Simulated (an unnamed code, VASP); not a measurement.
**One calculation of HfN, two programs**

```
Hf N
1.0
     0.00000    2.26278    2.26278
     2.26278    0.00000    2.26278
     2.26278    2.26278    0.00000
Hf N
1 1
Direct
  0.00000 0.00000 0.00000
  0.50000 0.50000 0.50000
```

Alike in both runs: functional r2SCAN; k mesh 17 × 17 × 17; occupations fermi-dirac, width 0.1 eV; no spin polarisation.

The unnamed code relaxed the structure, and its values are those at the end. VASP's run is a single point on that final structure, the one shown.

|  | VASP | unnamed code |
| --- | --- | --- |
| version | VASP 6.6.1 | unnamed code |
| potentials or method | VASP PAW PBE potentials, release 64 (Hf_pv, N) | PAW with the unnamed code's default frozen-core files, scalar-relativistic |
| plane-wave cutoff (eV) | 520 | 500 |
| valence electrons in the cell | 15 | 31 |

The unnamed code gave:

```
pressure (GPa) : 0.0
```

Problem. Which values does VASP return?

Solution. Pressure (GPa): -2.6.

VASP's potentials were made for PBE, not for r2SCAN. VASP's potentials hold 15 valence electrons a cell and the unnamed code's 31, so a difference there can come from the potentials and not from the codes.

Neither program's run includes spin-orbit coupling.

Time and hardware:

- unnamed code: 20 s of wall time on 2 threads of an Intel Xeon Platinum 8259CL (Skylake/Cascade Lake), started by `dft run input.yaml --threads 2 --pin off --max-ram 4096MiB --backend cpu --events-out ev --progress --plain --runs-dir out`.

Each run was timed once on a host shared with other jobs, which can slow it. The unnamed code's time covers its whole relaxation, of 5 steps. The unnamed code was a development build. These times show the scale of the cost.
